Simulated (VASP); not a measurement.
# Hf (P6_3/mmc) in VASP: single point with PBE

Aim: the single point of Hf with PBE.

Everything below comes from runs of VASP 6.6.1. Logs are shortened: lines on timing, memory, paths and dates and some standing lists are left out, and cuts for length are marked.

## Step 1: The cell of the first run

The structure is hexagonal, space group P6_3/mmc (No. 194). Conventional cell: a = 3.203 Å, b = 3.203 Å, c = 5.073 Å, α = 90.00°, β = 90.00°, γ = 120.00°. Within 4.1 Å of Hf (site symmetry -6m2) lie 12 Hf at 3.14 to 3.20 Å.

## Step 2: Single point, PBE

Contents of INCAR:

```
PREC = Accurate ; ENCUT = 500
EDIFF = 1E-6 ; ISMEAR = -1
SIGMA = 0.1 ; LREAL = F
LASPH = T ; NELM = 120
ALGO = Normal ; ISIF = 2
LWAVE = F ; LCHARG = F
GGA = PE ; NBANDS = 17
GGA_COMPAT = F
```

Contents of KPOINTS:

```
Automatic mesh
0
Gamma
  16 16 9
```

Contents of POSCAR:

```
Hf
1.0
    3.2032284299      0.0000000000      0.0000000000
   -1.6016142150      2.7740771944      0.0000000000
    0.0000000000      0.0000000000      5.0729617520
Hf
2
Direct
    0.3333333333      0.6666666667      0.2500000000
    0.6666666667      0.3333333333      0.7500000000
```

Potentials or basis: VASP PAW PBE potentials, release 64 (Hf_pv).

The run is started by

```
$ cat potpaw_PBE.64/Hf_pv/POTCAR > POTCAR
$ mpirun -np 1 vasp_std > vasp.out
```

OUTCAR:

```text
PREC = Accurate
   ENCUT = 500
   EDIFF = 1E-6
   ISMEAR = -1
   LREAL = F
   LASPH = T
   NELM = 120
   ISIF = 2
   GGA = PE

 ion  position               nearest neighbor table
   1  0.333  0.667  0.250-   2 3.14   2 3.14   2 3.14   2 3.14   2 3.14   2 3.14
   2  0.667  0.333  0.750-   1 3.14   1 3.14   1 3.14   1 3.14   1 3.14   1 3.14

  LATTYP: Found a hexagonal cell.
 ALAT       =     3.2032284299
 C/A-ratio  =     1.5837027746

  Lattice vectors:

 A1 = (   3.2032284299,   0.0000000000,   0.0000000000)
 A2 = (  -1.6016142150,   2.7740771944,   0.0000000000)
 A3 = (   0.0000000000,   0.0000000000,   5.0729617520)

Analysis of symmetry for initial positions (statically):
=====================================================================
 Subroutine PRICEL returns:
 Original cell was already a primitive cell.

 Routine SETGRP: Setting up the symmetry group for a
 hexagonal supercell.

 Subroutine GETGRP returns: Found 24 space group operations
 (whereof 12 operations were pure point group operations)
 out of a pool of 24 trial point group operations.

The static configuration has the point symmetry D_3d.
 The point group associated with its full space group is D_6h.

Analysis of symmetry for dynamics (positions and initial velocities):
=====================================================================
 Subroutine PRICEL returns:
 Original cell was already a primitive cell.

 Routine SETGRP: Setting up the symmetry group for a
 hexagonal supercell.

 Subroutine GETGRP returns: Found 24 space group operations
 (whereof 12 operations were pure point group operations)
 out of a pool of 24 trial point group operations.

The dynamic configuration has the point symmetry D_3d.
 The point group associated with its full space group is D_6h.

 Subroutine INISYM returns: Found 24 space group operations
 (whereof 12 operations are pure point group operations),
 and found     1 'primitive' translations

----------------------------------------------------------------------------------------

                                     Primitive cell

  volume of cell :      45.0784

  direct lattice vectors                    reciprocal lattice vectors
     3.203228430  0.000000000  0.000000000     0.312185041  0.180240118  0.000000000
    -1.601614215  2.774077194  0.000000000     0.000000000  0.360480235  0.000000000
     0.000000000  0.000000000  5.072961752     0.000000000  0.000000000  0.197123505

  length of vectors
     3.203228430  3.203228430  5.072961752     0.360480235  0.360480235  0.197123505

  position of ions in fractional coordinates (direct lattice)
     0.333333333  0.666666667  0.250000000
     0.666666667  0.333333333  0.750000000

  ion indices of the primitive-cell ions
   primitive index   ion index
                 1           1
                 2           2

----------------------------------------------------------------------------------------

 KPOINTS: Automatic mesh

Automatic generation of k-mesh.
 Grid dimensions read from file:
 generate k-points for:   16   16    9

 Generating k-lattice:

  Cartesian coordinates                     Fractional coordinates (reciprocal lattice)
     0.019511565  0.011265007  0.000000000     0.062500000 -0.000000000  0.000000000
     0.000000000  0.022530015  0.000000000     0.000000000  0.062500000  0.000000000
     0.000000000  0.000000000  0.021902612     0.000000000  0.000000000  0.111111111

  Length of vectors
     0.022530015  0.022530015  0.021902612

  Shift w.r.t. Gamma in fractional coordinates (k-lattice)
     0.000000000  0.000000000  0.000000000

 Subroutine IBZKPT returns following result:
 ===========================================

 Found    150 irreducible k-points:

 Following reciprocal coordinates:
            Coordinates               Weight
  0.000000  0.000000  0.000000      1.000000
  0.062500 -0.000000  0.000000      6.000000
  0.125000 -0.000000  0.000000      6.000000
  0.187500 -0.000000  0.000000      6.000000
  0.250000 -0.000000  0.000000      6.000000
  0.312500  0.000000  0.000000      6.000000
[... 16 lines left out ...]
  0.187500  0.187500  0.000000      6.000000
  0.250000  0.187500  0.000000     12.000000
 [... further k-points ...]
   k-points           NKPTS =    150   k-points in BZ     NKDIM =    150   number of bands    NBANDS=     17
   number of dos      NEDOS =    301   number of ions     NIONS =      2
   total plane-waves  NPLWV =  23040
   dimension x,y,z NGX =    24 NGY =   24 NGZ =   40
   dimension x,y,z NGXF=    48 NGYF=   48 NGZF=   80
   ions per type =               2
   NGX,Y,Z   is equivalent  to a cutoff of  12.46, 12.46, 13.11 a.u.
   NGXF,Y,Z  is equivalent  to a cutoff of  24.91, 24.91, 26.22 a.u.
 SYSTEM =  unknown system
   PREC   = accura    normal or accurate (medium, high low for compatibility)
   ISTART =      0    job   : 0-new  1-cont  2-samecut
   ICHARG =      2    charge: 1-file 2-atom 10-const
   ISPIN  =      1    spin polarized calculation?
   LNONCOLLINEAR =      F non collinear calculations
   LSORBIT =      F    spin-orbit coupling
   LASPH  =      T    aspherical Exc in radial PAW
   ENCUT  =  500.0 eV  36.75 Ry    6.06 a.u.   5.84  5.84  9.25*2*pi/ulx,y,z
   NELM   =    120;   NELMIN=  2; NELMDL= -5     # of ELM steps
   EDIFF  = 0.1E-05   stopping-criterion for ELM
   LREAL  =      F    real-space projection
   EDIFFG = 0.1E-04   stopping-criterion for IOM
   NSW    =      0    number of steps for IOM
   IBRION =     -1    ionic relax: 0-MD 1-quasi-New 2-CG
   NFREE  =      0    steps in history (QN), initial steepest desc. (CG)
   ISIF   =      2    stress and relaxation
   ISYM   =      2    0-nonsym 1-usesym 2-fastsym
   POTIM  = 0.5000    time-step for ionic-motion
   TEBEG  =    0.0;   TEEND  =   0.0 temperature during run
   PSTRESS=    0.0 pullay stress
   NELECT =      20.0000    total number of electrons
   NUPDOWN=      -1.0000    fix difference up-down
   EMIN   =  10.00;   EMAX   =-10.00  energy-range for DOS
   EFERMI =   0.00;   METHOD = LEGACY
   ISMEAR =    -1;   SIGMA  =   0.10  broadening in eV -4-tet -1-fermi 0-gaus
   EFERMI_NEDOS =   21; number of points for ismear=-14 and -15
   IALGO  =     38    algorithm
   IMIX   =      4    mixing-type and parameters
     AMIX     =   0.40;   BMIX     =  1.00
     AMIX_MAG =   1.60;   BMIX_MAG =  1.00
  volume/ion in A,a.u.               =      22.54       152.10
  Fermi-wavevector in a.u.,A,eV,Ry     =   1.248616  2.359542 21.212045  1.559041
  Thomas-Fermi vector in A             =   2.382694
   LORBIT       =      0    0 simple, 1 ext, 2 COOP (PROOUT), +10 PAW based schemes
   GGA     = PE    functional components
   LHFCALC =     F    Hartree Fock is set to
   AEXX    =    0.0000 exact exchange contribution
   IVDW    =     0    specifies the selected vdW correction
   LEPSILON=     F    determine dielectric tensor
   LRPA    =     F    only Hartree local field effects (RPA)
 non-spin polarized calculation
  energy-cutoff  :      500.00
  volume of cell :       45.08
 maximum number of plane-waves:      1159
 NGX is ok and might be reduce to    24

 number of electron      20.0000005 magnetization

 Free energy of the ion-electron system (eV)
  ---------------------------------------------------
  ext. energy  EPLUGINS =         0.00000000
  ---------------------------------------------------
  free energy    TOTEN  =       -19.87618151 eV

  energy without entropy =      -19.81990088  energy(sigma->0) =      -19.84804120

 E-fermi :   4.8528     XC(G=0): -11.2491

 val. band max:        4.8514386915   @ k =   0.1250   0.0625   0.0000
 cond. band min:       4.8588775593   @ k =   0.0625   0.0625   0.1111
 fundamental gap:      0.0074388679
 Fermi energy:         4.8528122133

 k-point     1 :       0.0000    0.0000    0.0000
  band No.  band energies     occupation
      1     -26.2080      2.00000
      2     -25.4863      2.00000
      3     -25.4863      2.00000
      4     -25.3642      2.00000
      5     -25.3622      2.00000
      6     -25.3622      2.00000
[... 9 lines left out ...]
     16       7.4988      0.00000
     17      10.1645      0.00000

 k-point     2 :       0.0625   -0.0000    0.0000
  band No.  band energies     occupation
      1     -26.1981      2.00000
      2     -25.5075      2.00000
      3     -25.4934      2.00000
      4     -25.3846      2.00000
      5     -25.3687      2.00000
      6     -25.3650      2.00000
[... 9 lines left out ...]
     16       7.3844      0.00000
     17      10.2576      0.00000

 k-point     3 :       0.1250   -0.0000    0.0000
  band No.  band energies     occupation
      1     -26.1692      2.00000
      2     -25.5679      2.00000
      3     -25.5134      2.00000
      4     -25.4475      2.00000
      5     -25.3823      2.00000
      6     -25.3735      2.00000
[... 9 lines left out ...]
     16       7.2730      0.00000
     17      10.4775      0.00000

 k-point     4 :       0.1875   -0.0000    0.0000
  band No.  band energies     occupation
      1     -26.1235      2.00000
      2     -25.6583      2.00000
      3     -25.5422      2.00000
      4     -25.5391      2.00000
      5     -25.4050      2.00000
      6     -25.3869      2.00000
[... 9 lines left out ...]
     16       7.7739      0.00000
     17      10.7268      0.00000
[... 343 lines left out ...]
      1     -26.0183      2.00000
      2     -25.8777      2.00000
      3     -25.8282      2.00000
      4     -25.7009      2.00000
      5     -25.5962      2.00000
      6     -25.5045      2.00000
[... 9 lines left out ...]
     16      10.9899      0.00000
     17      11.8036      0.00000

 k-point    23 :       0.1875    0.1875    0.0000
  band No.  band energies     occupation
      1     -25.9813      2.00000
      2     -25.8139      2.00000
      3     -25.8093      2.00000
      4     -25.6006      2.00000
      5     -25.4862      2.00000
      6     -25.4825      2.00000
[... 9 lines left out ...]
     16       9.8602      0.00000
     17      10.8008      0.00000

 k-point    24 :       0.2500    0.1875    0.0000
  band No.  band energies     occupation
      1     -25.9167      2.00000
      2     -25.8950      2.00000
      3     -25.8404      2.00000
      4     -25.6514      2.00000
      5     -25.5293      2.00000
      6     -25.5202      2.00000
[... 9 lines left out ...]
     16      10.7387      0.00000
     17      10.7972      0.00000

 [... further k-points ...]

------------------------ aborting loop because EDIFF is reached ----------------------------------------

  FORCE on cell =-STRESS in cart. coord.  units (eV):
  Direction    XX          YY          ZZ          XY          YZ          ZX
  --------------------------------------------------------------------------------------
  -------------------------------------------------------------------------------------
  Total       -0.1031947     -0.1031947     -0.1382203      0.0000000      0.0000000      0.0000000
  in kB       -3.6677509     -3.6677509     -4.9126352      0.0000000      0.0000000      0.0000000
  external PRESSURE =      -4.0827123 kB  Pullay stress =       0.0000000 kB

 VOLUME and BASIS-vectors are now :
 -----------------------------------------------------------------------------
  energy-cutoff  :      500.00
  volume of cell :       45.08
      direct lattice vectors                 reciprocal lattice vectors
     3.203228430  0.000000000  0.000000000     0.312185041  0.180240118  0.000000000
    -1.601614215  2.774077194  0.000000000     0.000000000  0.360480235  0.000000000
     0.000000000  0.000000000  5.072961752     0.000000000  0.000000000  0.197123505

 POSITION                                       TOTAL-FORCE (eV/Angst)
 -----------------------------------------------------------------------------------
     -0.00000      1.84938      1.26824        -0.000000     -0.000000      0.000000
      1.60161      0.92469      3.80472         0.000000      0.000000      0.000000
 -----------------------------------------------------------------------------------
    total drift:                               -0.000000      0.000000     -0.000000

  FREE ENERGIE OF THE ION-ELECTRON SYSTEM (eV)
  ---------------------------------------------------
  free  energy   TOTEN  =       -19.8761815147 eV

  energy  without entropy=      -19.8199008818  energy(sigma->0) =      -19.84804120
```

Wall time 61 s (1 thread of Intel Xeon Platinum 8375C at 2.90GHz (Ice Lake), shared host); peak memory 0.22 GiB.

What came out:

```yaml
Free_energy: -19.8762 eV
Pressure: -0.4 GPa
Band_gap_on_the_k_mesh: zero (bands 10 and 11 overlap by 1.53 eV)
```

Stress tensor (GPa, compression positive):
```
-0.37  0.00  0.00
 0.00 -0.37  0.00
 0.00  0.00 -0.49
```

Levels at points of the mesh, in eV from the Fermi level:
```
           k point  band 7  band 8  band 9  band 10  band 11  band 12  band 13  band 14
(0.00, 0.00, 0.00)   -7.34   -3.68    0.62     1.19     1.19     1.46     2.00     2.00
(0.50, 0.00, 0.00)   -3.32   -2.71   -2.19    -0.80     0.82     0.87     1.68     5.86
```

Caveat: spin-orbit coupling is left out, which moves the levels of the heavy elements.
